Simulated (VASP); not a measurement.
MoS2: single point with PBE

Crystal: MoS2.

```
Mo S
1.0
     3.18558    0.00000    0.00000
    -1.59279    2.67603    0.00000
     0.00000    0.00000   14.51045
Mo S
2 4
Direct
  0.33333 0.66667 0.25000
  0.66667 0.33333 0.75000
  0.33333 0.66667 0.64232
  0.66667 0.33333 0.14232
  0.33333 0.66667 0.85768
  0.66667 0.33333 0.35768
```

This cell differs from its parent crystal: strain -0.0300 x Voigt [0, 1, 0, 0, 0, 0].

- Program: VASP 6.6.1
- Task: single point
- Functional: PBE
- Potentials or basis: VASP PAW PBE potentials, release 64 (Mo_sv, S)
- Cutoff: 520 eV
- k mesh: 12 × 12 × 2
- Occupations: gaussian, width 0.05 eV
- Spin: no spin polarisation

```yaml
Pressure: 3.8 GPa
Largest_force: 0.315 eV/Å
Band_gap_on_the_k_mesh: 1.64 eV (least direct gap 1.81 eV)
```

Forces in eV/Å, atoms in the order of the input:
```
Mo   0.000 -0.228  0.000
Mo   0.000  0.228  0.000
S    0.000 -0.114 -0.294
S    0.000  0.114 -0.294
S    0.000 -0.114  0.294
S    0.000  0.114  0.294
```

Stress tensor (GPa, compression positive):
```
2.03 0.00 0.00
0.00 6.93 0.00
0.00 0.00 2.38
```

Levels at points of the mesh, in eV from the valence-band top:
```csv
k point,band 24,band 25,band 26,band 27,band 28,band 29
"(0.00, 0.00, 0.00)",-1.50,-0.48,0.00,2.61,2.62,2.87
"(0.50, 0.00, 0.00)",-0.93,-0.84,-0.84,2.23,2.24,2.75
"(0.00, 0.50, 0.00)",-1.22,-0.71,-0.71,2.29,2.30,2.75
"(0.00, 0.00, 0.50)",-1.52,-0.19,-0.19,2.61,2.61,2.88
"(0.50, 0.00, 0.50)",-0.94,-0.84,-0.84,2.24,2.24,2.79
"(0.00, 0.50, 0.50)",-1.23,-0.71,-0.71,2.29,2.29,2.80
```

It took 4.3 min on 1 thread of AMD EPYC 7R13 Processor (Zen 3), on a shared host, peak memory 0.4 GiB.

Caveat: the cell differs from its parent crystal (strain -0.0300 x Voigt [0, 1, 0, 0, 0, 0]); the cell stands under pressure; this functional lacks dispersion, which binds layers or chains, so the pressure and a relaxed spacing across them are unreliable. A k mesh can miss the band edges.
